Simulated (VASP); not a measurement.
# AlIn2Sb2As in VASP: notebook

The runs below take AlIn2Sb2As through single point, with PBE.

Program: VASP 6.6.1. These are calculated values, not measurements. Logs are shortened: lines on timing, memory, paths and dates and some standing lists are left out, and cuts for length are marked.

### 1 The cell of the first run

It takes space group P-3m1 (No. 164, trigonal). Conventional cell: a = 5.378 Å, b = 5.378 Å, c = 6.027 Å, α = 90.00°, β = 90.00°, γ = 120.00°. Within 4.0 Å of Al (site symmetry -3m) lie 2 As at 3.01 Å and 6 Sb at 3.11 Å. In (site symmetry 3m) has 2 Sb at 3.01 to 3.02 Å and 3 As at 3.11 Å and 3 In at 3.11 Å within 4.0 Å. Within 4.0 Å of Sb (site symmetry 3m) lie 2 In at 3.01 to 3.02 Å and 3 Al at 3.11 Å and 3 Sb at 3.11 Å. As (site symmetry -3m) has 2 Al at 3.01 Å and 6 In at 3.11 Å within 4.0 Å.

The cell was generated, and may not be a known phase.

### 2 Single point, PBE

Contents of INCAR:

```
PREC = Accurate
ENCUT = 520
EDIFF = 1E-6
ISMEAR = 0
SIGMA = 0.1
LREAL = F
LASPH = T
NELM = 80
ALGO = Normal
ISIF = 2
LWAVE = F
LCHARG = F
GGA = PE
NBANDS = 31
```

Contents of KPOINTS:

```
Automatic mesh
0
Gamma
  6 6 4
```

Contents of POSCAR:

```
AlIn2Sb2As
1.0
    5.3782196583      0.0000000000      0.0000000000
   -2.6891098292      4.6576748512      0.0000000000
    0.0000000000      0.0000000000      6.0267470886
Al In Sb As
1 2 2 1
Direct
    0.0000000000      0.0000000000      0.0000000000
    0.3333333333      0.6666666667      0.4978718022
    0.6666666667      0.3333333333      0.5021281978
    0.3333333333      0.6666666667      0.9985074689
    0.6666666667      0.3333333333      0.0014925311
    0.0000000000      0.0000000000      0.5000000000
```

Potentials or basis: VASP PAW PBE potentials, release 64 (Al, In_d, Sb, As).

Command:

```sh
cat potpaw_PBE.64/Al/POTCAR potpaw_PBE.64/In_d/POTCAR potpaw_PBE.64/Sb/POTCAR potpaw_PBE.64/As/POTCAR > POTCAR
mpirun -np 1 vasp_std > vasp.out
```

OUTCAR:

```text
PREC = Accurate
   ENCUT = 520
   EDIFF = 1E-6
   ISMEAR = 0
   LREAL = F
   LASPH = T
   NELM = 80
   ISIF = 2
   GGA = PE

 ion  position               nearest neighbor table
   1  0.000  0.000  0.000-   6 3.01   6 3.01   4 3.11   5 3.11   5 3.11   4 3.11   5 3.11   4 3.11

   2  0.333  0.667  0.498-   4 3.01   4 3.02   6 3.11   6 3.11   6 3.11   3 3.11   3 3.11   3 3.11

   3  0.667  0.333  0.502-   5 3.01   5 3.02   6 3.11   6 3.11   6 3.11   2 3.11   2 3.11   2 3.11

   4  0.333  0.667  0.999-   2 3.01   2 3.02   1 3.11   1 3.11   1 3.11   5 3.11   5 3.11   5 3.11

   5  0.667  0.333  0.001-   3 3.01   3 3.02   1 3.11   1 3.11   1 3.11   4 3.11   4 3.11   4 3.11

   6  0.000  0.000  0.500-   1 3.01   1 3.01   3 3.11   2 3.11   3 3.11   2 3.11   3 3.11   2 3.11

  LATTYP: Found a hexagonal cell.
 ALAT       =     5.3782196583
 C/A-ratio  =     1.1205840355

  Lattice vectors:

 A1 = (   5.3782196583,   0.0000000000,   0.0000000000)
 A2 = (  -2.6891098292,   4.6576748512,   0.0000000000)
 A3 = (   0.0000000000,   0.0000000000,   6.0267470886)

Analysis of symmetry for initial positions (statically):
=====================================================================
 Subroutine PRICEL returns:
 Original cell was already a primitive cell.

 Routine SETGRP: Setting up the symmetry group for a
 hexagonal supercell.

 Subroutine GETGRP returns: Found 12 space group operations
 (whereof 12 operations were pure point group operations)
 out of a pool of 24 trial point group operations.

The static configuration has the point symmetry D_3d.

Analysis of symmetry for dynamics (positions and initial velocities):
=====================================================================
 Subroutine PRICEL returns:
 Original cell was already a primitive cell.

 Routine SETGRP: Setting up the symmetry group for a
 hexagonal supercell.

 Subroutine GETGRP returns: Found 12 space group operations
 (whereof 12 operations were pure point group operations)
 out of a pool of 24 trial point group operations.

The dynamic configuration has the point symmetry D_3d.

 Subroutine INISYM returns: Found 12 space group operations
 (whereof 12 operations are pure point group operations),
 and found     1 'primitive' translations

----------------------------------------------------------------------------------------

                                     Primitive cell

  volume of cell :     150.9700

  direct lattice vectors                    reciprocal lattice vectors
     5.378219658  0.000000000  0.000000000     0.185935135  0.107349700  0.000000000
    -2.689109829  4.657674851  0.000000000     0.000000000  0.214699401  0.000000000
     0.000000000  0.000000000  6.026747089     0.000000000  0.000000000  0.165926989

  length of vectors
     5.378219658  5.378219658  6.026747089     0.214699401  0.214699401  0.165926989

  position of ions in fractional coordinates (direct lattice)
     0.000000000  0.000000000  0.000000000
     0.333333333  0.666666667  0.497871802
     0.666666667  0.333333333  0.502128198
     0.333333333  0.666666667  0.998507469
     0.666666667  0.333333333  0.001492531
     0.000000000  0.000000000  0.500000000

  ion indices of the primitive-cell ions
   primitive index   ion index
                 1           1
                 2           2
                 3           3
                 4           4
                 5           5
                 6           6

----------------------------------------------------------------------------------------

 KPOINTS: Automatic mesh

Automatic generation of k-mesh.
 Grid dimensions read from file:
 generate k-points for:    6    6    4

 Generating k-lattice:

  Cartesian coordinates                     Fractional coordinates (reciprocal lattice)
     0.030989189  0.017891617  0.000000000     0.166666667  0.000000000  0.000000000
     0.000000000  0.035783233  0.000000000     0.000000000  0.166666667  0.000000000
     0.000000000  0.000000000  0.041481747     0.000000000  0.000000000  0.250000000

  Length of vectors
     0.035783233  0.035783233  0.041481747

  Shift w.r.t. Gamma in fractional coordinates (k-lattice)
     0.000000000  0.000000000  0.000000000

 Subroutine IBZKPT returns following result:
 ===========================================

 Found     24 irreducible k-points:

 Following reciprocal coordinates:
            Coordinates               Weight
  0.000000  0.000000  0.000000      1.000000
  0.166667  0.000000  0.000000      6.000000
  0.333333  0.000000  0.000000      6.000000
  0.500000  0.000000  0.000000      3.000000
  0.166667  0.166667  0.000000      6.000000
  0.333333  0.166667  0.000000     12.000000
[... 16 lines left out ...]
  0.333333  0.166667  0.500000     12.000000
  0.333333  0.333333  0.500000      2.000000
   k-points           NKPTS =     24   k-points in BZ     NKDIM =     24   number of bands    NBANDS=     31
   number of dos      NEDOS =    301   number of ions     NIONS =      6
   total plane-waves  NPLWV =  76800
   dimension x,y,z NGX =    40 NGY =   40 NGZ =   48
   dimension x,y,z NGXF=    80 NGYF=   80 NGZF=   96
   ions per type =               1   2   2   1
   NGX,Y,Z   is equivalent  to a cutoff of  12.36, 12.36, 13.24 a.u.
   NGXF,Y,Z  is equivalent  to a cutoff of  24.73, 24.73, 26.48 a.u.
 SYSTEM =  unknown system
   PREC   = accura    normal or accurate (medium, high low for compatibility)
   ISTART =      0    job   : 0-new  1-cont  2-samecut
   ICHARG =      2    charge: 1-file 2-atom 10-const
   ISPIN  =      1    spin polarized calculation?
   LNONCOLLINEAR =      F non collinear calculations
   LSORBIT =      F    spin-orbit coupling
   LASPH  =      T    aspherical Exc in radial PAW
   ENCUT  =  520.0 eV  38.22 Ry    6.18 a.u.  10.00 10.00 11.21*2*pi/ulx,y,z
   NELM   =     80;   NELMIN=  2; NELMDL= -5     # of ELM steps
   EDIFF  = 0.1E-05   stopping-criterion for ELM
   LREAL  =      F    real-space projection
   EDIFFG = 0.1E-04   stopping-criterion for IOM
   NSW    =      0    number of steps for IOM
   IBRION =     -1    ionic relax: 0-MD 1-quasi-New 2-CG
   NFREE  =      0    steps in history (QN), initial steepest desc. (CG)
   ISIF   =      2    stress and relaxation
   ISYM   =      2    0-nonsym 1-usesym 2-fastsym
   POTIM  = 0.5000    time-step for ionic-motion
   TEBEG  =    0.0;   TEEND  =   0.0 temperature during run
   PSTRESS=    0.0 pullay stress
   NELECT =      44.0000    total number of electrons
   NUPDOWN=      -1.0000    fix difference up-down
   EMIN   =  10.00;   EMAX   =-10.00  energy-range for DOS
   EFERMI =   0.00;   METHOD = LEGACY
   ISMEAR =     0;   SIGMA  =   0.10  broadening in eV -4-tet -1-fermi 0-gaus
   EFERMI_NEDOS =   21; number of points for ismear=-14 and -15
   IALGO  =     38    algorithm
   IMIX   =      4    mixing-type and parameters
     AMIX     =   0.40;   BMIX     =  1.00
     AMIX_MAG =   1.60;   BMIX_MAG =  1.00
  volume/ion in A,a.u.               =      25.16       169.80
  Fermi-wavevector in a.u.,A,eV,Ry     =   1.085414  2.051135 16.029350  1.178124
  Thomas-Fermi vector in A             =   2.221527
   LORBIT       =      0    0 simple, 1 ext, 2 COOP (PROOUT), +10 PAW based schemes
   GGA     = PE    functional components
   LHFCALC =     F    Hartree Fock is set to
   AEXX    =    0.0000 exact exchange contribution
   IVDW    =     0    specifies the selected vdW correction
   LEPSILON=     F    determine dielectric tensor
   LRPA    =     F    only Hartree local field effects (RPA)
 non-spin polarized calculation
 Gauss-broadening in eV      SIGMA  =   0.10
  energy-cutoff  :      520.00
  volume of cell :      150.97
 maximum number of plane-waves:      4116
   NGX = 19   NGY = 19   NGZ = 23

 number of electron      44.0000003 magnetization

 Free energy of the ion-electron system (eV)
  ---------------------------------------------------
  ext. energy  EPLUGINS =         0.00000000
  ---------------------------------------------------
  free energy    TOTEN  =       -21.27149250 eV

  energy without entropy =      -21.26185474  energy(sigma->0) =      -21.26667362

 E-fermi :   7.0613     XC(G=0):  -9.9694

 val. band max:        7.0511982256   @ k =   0.3333   0.0000   0.5000
 cond. band min:       7.1324449473   @ k =   0.0000   0.3333   0.2500
 fundamental gap:      0.0812467217
 Fermi energy:         7.0612516336

 k-point     1 :       0.0000    0.0000    0.0000
  band No.  band energies     occupation
      1      -7.8155      2.00000
      2      -7.6897      2.00000
      3      -7.6897      2.00000
      4      -7.6447      2.00000
      5      -7.6447      2.00000
      6      -7.5721      2.00000
[... 23 lines left out ...]
     30      11.8751      0.00000
     31      11.8751      0.00000

 k-point     2 :       0.1667    0.0000    0.0000
  band No.  band energies     occupation
      1      -7.8041      2.00000
      2      -7.7309      2.00000
      3      -7.7298      2.00000
      4      -7.6485      2.00000
      5      -7.6387      2.00000
      6      -7.5608      2.00000
[... 23 lines left out ...]
     30      12.5217      0.00000
     31      12.8698      0.00000

 k-point     3 :       0.3333    0.0000    0.0000
  band No.  band energies     occupation
      1      -7.8073      2.00000
      2      -7.7799      2.00000
      3      -7.7607      2.00000
      4      -7.6557      2.00000
      5      -7.6249      2.00000
      6      -7.5747      2.00000
[... 23 lines left out ...]
     30      11.9118      0.00000
     31      11.9361      0.00000

 k-point     4 :       0.5000    0.0000    0.0000
  band No.  band energies     occupation
      1      -7.8291      2.00000
      2      -7.7983      2.00000
      3      -7.7507      2.00000
      4      -7.6591      2.00000
      5      -7.6162      2.00000
      6      -7.5843      2.00000
[... 23 lines left out ...]
     30      11.7213      0.00000
     31      12.7340      0.00000

 k-point     5 :       0.1667    0.1667    0.0000
  band No.  band energies     occupation
      1      -7.8093      2.00000
      2      -7.7723      2.00000
      3      -7.7484      2.00000
      4      -7.6558      2.00000
      5      -7.6261      2.00000
      6      -7.5526      2.00000
[... 23 lines left out ...]
     30      11.0809      0.00000
     31      12.8114      0.00000
[... 542 lines left out ...]
     30      10.6302      0.00000
     31      10.7807      0.00000

 k-point    22 :       0.1667    0.1667    0.5000
  band No.  band energies     occupation
      1      -7.8055      2.00000
      2      -7.7574      2.00000
      3      -7.7473      2.00000
      4      -7.6591      2.00000
      5      -7.6293      2.00000
      6      -7.5425      2.00000
[... 23 lines left out ...]
     30      11.0079      0.00000
     31      11.2617      0.00000

 k-point    23 :       0.3333    0.1667    0.5000
  band No.  band energies     occupation
      1      -7.8552      2.00000
      2      -7.7648      2.00000
      3      -7.7413      2.00000
      4      -7.6671      2.00000
      5      -7.6106      2.00000
      6      -7.5541      2.00000
[... 23 lines left out ...]
     30      11.0300      0.00000
     31      11.1337      0.00000

 k-point    24 :       0.3333    0.3333    0.5000
  band No.  band energies     occupation
      1      -7.8823      2.00000
      2      -7.7467      2.00000
      3      -7.7467      2.00000
      4      -7.6724      2.00000
      5      -7.5802      2.00000
      6      -7.5802      2.00000
[... 23 lines left out ...]
     30      12.1936      0.00000
     31      12.1963      0.00000

------------------------ aborting loop because EDIFF is reached ----------------------------------------

  FORCE on cell =-STRESS in cart. coord.  units (eV):
  Direction    XX          YY          ZZ          XY          YZ          ZX
  --------------------------------------------------------------------------------------
  -------------------------------------------------------------------------------------
  Total        0.1429282      0.1429282      0.0433714     -0.0000000     -0.0000000     -0.0000000
  in kB        1.5168327      1.5168327      0.4602811     -0.0000000     -0.0000000     -0.0000000
  external PRESSURE =       1.1646489 kB  Pullay stress =       0.0000000 kB

 VOLUME and BASIS-vectors are now :
 -----------------------------------------------------------------------------
  energy-cutoff  :      520.00
  volume of cell :      150.97
      direct lattice vectors                 reciprocal lattice vectors
     5.378219658  0.000000000  0.000000000     0.185935135  0.107349700  0.000000000
    -2.689109829  4.657674851  0.000000000     0.000000000  0.214699401  0.000000000
     0.000000000  0.000000000  6.026747089     0.000000000  0.000000000  0.165926989

 POSITION                                       TOTAL-FORCE (eV/Angst)
 -----------------------------------------------------------------------------------
      0.00000      0.00000      0.00000        -0.000000      0.000000      0.000000
     -0.00000      3.10512      3.00055         0.000000      0.000000      0.003421
      2.68911      1.55256      3.02620        -0.000000     -0.000000     -0.003421
     -0.00000      3.10512      6.01775         0.000000     -0.000000     -0.000864
      2.68911      1.55256      0.00900        -0.000000      0.000000      0.000864
      0.00000      0.00000      3.01337        -0.000000      0.000000      0.000000
 -----------------------------------------------------------------------------------
    total drift:                                0.000000     -0.000000     -0.000000

  FREE ENERGIE OF THE ION-ELECTRON SYSTEM (eV)
  ---------------------------------------------------
  free  energy   TOTEN  =       -21.2714925041 eV

  energy  without entropy=      -21.2618547389  energy(sigma->0) =      -21.26667362
```

Wall time 58 s (1 thread of Intel Xeon 6975P-C (Granite Rapids), shared host); peak memory 0.34 GiB.

What came out:

| Quantity | Value |
| --- | --- |
| Free energy | -21.2715 eV |
| Pressure | 0.1 GPa |
| Largest force | 0.003 eV/Å |
| Band gap on the k mesh | zero (bands 22 and 23 overlap by 2.25 eV) |

Forces in eV/Å, atoms in the order of the input:
```
Al   0.000  0.000  0.000
In   0.000  0.000  0.003
In   0.000  0.000 -0.003
Sb   0.000  0.000 -0.001
Sb   0.000  0.000  0.001
As   0.000  0.000  0.000
```

Stress tensor (GPa, compression positive):
```
0.15 0.00 0.00
0.00 0.15 0.00
0.00 0.00 0.05
```

Levels at points of the mesh, in eV from the Fermi level:
```
           k point  band 19  band 20  band 21  band 22  band 23  band 24  band 25  band 26
(0.00, 0.00, 0.00)    -2.86    -1.93    -1.08    -0.98    -0.77    -0.77    -0.62     0.30
(0.50, 0.00, 0.00)    -3.20    -2.61    -1.70     0.48     0.94     1.73     2.06     2.66
(0.00, 0.00, 0.50)    -2.19    -2.19    -1.88    -1.88    -0.71    -0.57    -0.57    -0.48
(0.50, 0.00, 0.50)    -0.76    -0.44     0.99     1.03     1.78     1.90     1.97     2.07
```

Caveat: spin-orbit coupling is left out, which moves the levels of the heavy elements.

[end of part 1 of 2]

The gap in the log of VASP goes by the Fermi energy; the results here count the filled bands.